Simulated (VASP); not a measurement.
# MgZn3O4: single point with r2SCAN

Crystal: MgZn3O4.

```
Mg Zn O
1.0
     4.61300    0.00000    0.00000
     0.00000    4.61300    0.00000
     0.00000    0.00000    4.61300
Mg Zn O
1 3 4
Cartesian
  0.0000 0.0000 0.0000
  2.3065 0.0000 2.3065
  2.3065 2.3065 0.0000
  0.0000 2.3065 2.3065
  1.1455 3.4675 3.4675
  1.1455 1.1455 1.1455
  3.4675 3.4675 1.1455
  3.4675 1.1455 3.4675
```

- Program: VASP 6.6.1
- Task: single point
- Functional: r2SCAN
- Potentials or basis: VASP PAW PBE potentials, release 64 (Mg, Zn, O)
- Cutoff: 520 eV
- k mesh: 6 × 6 × 6
- Occupations: gaussian, width 0.02 eV
- Spin: no spin polarisation
- Dipole correction: no
- Further INCAR settings: ALGO = Normal; EDIFF = 1e-06; NBANDS = 41

```yaml
Pressure: -4.8 GPa
Largest_force: 0.013 eV/Å
Band_gap_on_the_k_mesh: 1.74 eV
```

Forces on the atoms (eV/Å):
```
Mg   0.000  0.000  0.000
Zn   0.000  0.000  0.000
Zn   0.000  0.000  0.000
Zn   0.000  0.000  0.000
O    0.007 -0.007 -0.007
O    0.007  0.007  0.007
O   -0.007 -0.007  0.007
O   -0.007  0.007 -0.007
```

Levels at points of the mesh, in eV from the valence-band top:
| k point | band 27 | band 28 | band 29 | band 30 | band 31 | band 32 | band 33 | band 34 | band 35 | band 36 |
| --- | --- | --- | --- | --- | --- | --- | --- | --- | --- | --- |
| (0.00, 0.00, 0.00) | -1.85 | -1.85 | 0.00 | 0.00 | 0.00 | 1.74 | 5.96 | 5.96 | 5.96 | 9.59 |
| (0.50, 0.00, 0.00) | -1.37 | -1.18 | -1.18 | -0.62 | -0.62 | 4.66 | 4.86 | 7.79 | 7.79 | 9.73 |
| (0.50, 0.50, 0.00) | -1.63 | -0.76 | -0.76 | -0.72 | -0.40 | 6.43 | 6.61 | 6.61 | 7.55 | 10.08 |
| (0.50, 0.50, 0.50) | -0.59 | -0.59 | -0.46 | -0.46 | -0.46 | 6.28 | 6.28 | 6.28 | 7.87 | 8.72 |

It took 5.3 min on 1 thread of Intel Xeon 8259CL, on a shared host, peak memory 0.26 GiB.

Caveat: the cell stands under tension; the PAW data sets were made with another functional, which shifts forces and pressure a little.
